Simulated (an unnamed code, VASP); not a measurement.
## Cs2SnI6: VASP beside the unnamed code

```
Cs Sn I
1.0
     0.00000    5.92039    5.92039
     5.92039    0.00000    5.92039
     5.92039    5.92039    0.00000
Cs Sn I
2 1 6
Direct
  0.25000 0.25000 0.25000
  0.75000 0.75000 0.75000
  0.00000 0.00000 0.00000
  0.24365 0.75635 0.75635
  0.24365 0.75635 0.24365
  0.75635 0.24365 0.75635
  0.75635 0.24365 0.24365
  0.75635 0.75635 0.24365
  0.24365 0.24365 0.75635
```

Alike in both runs: task single point; functional HSE06; k mesh 2 × 2 × 2; no spin polarisation.

|  | VASP | unnamed code |
| --- | --- | --- |
| version | VASP 6.6.1 | unnamed code |
| potentials or method | VASP PAW PBE potentials, release 64 (Cs_sv, Sn_d, I) | plane waves, PAW |
| plane-wave cutoff (eV) | 400 | 420 |
| occupations | gaussian, width 0.01 eV | fixed |
| valence electrons in the cell | 74 | 134 |

```csv
,VASP,unnamed code,unnamed code less VASP
gap on the k mesh at the Fermi level (eV),0.97,0.96,-0.006
pressure (GPa),0.1,0.1,+0.03
rms of the force components (eV/Å),0.101,0.096,-0.0046
```

Atom by atom the forces differ by 0.005 eV/Å (rms over components). VASP's potentials hold 74 valence electrons a cell and the unnamed code's 134, so a difference there can come from the potentials and not from the codes. The unnamed code's warnings: stress exchange threshold loose, stress scf threshold loose.

The k mesh is coarse, so the values compare programs but aren't converged. Spin-orbit coupling is off throughout.

Time and hardware:

|  | VASP | unnamed code |
| --- | --- | --- |
| wall time | not given | 133 s |
| run on | 1 core | 4 threads |
| processor | Intel Xeon Platinum 8259CL (Skylake/Cascade Lake) | Arm Neoverse V1 |
| launch command | `mpirun -np 1 vasp_std > vasp.out` | `dft run input.yaml --threads 4 --pin off --max-ram 7372MiB --backend cpu --events-out ev --progress --plain --runs-dir out` |

Each time is that of a single run on a host shared with other jobs, which can slow it. A time includes anything else that the run computed. The unnamed code was a development build.
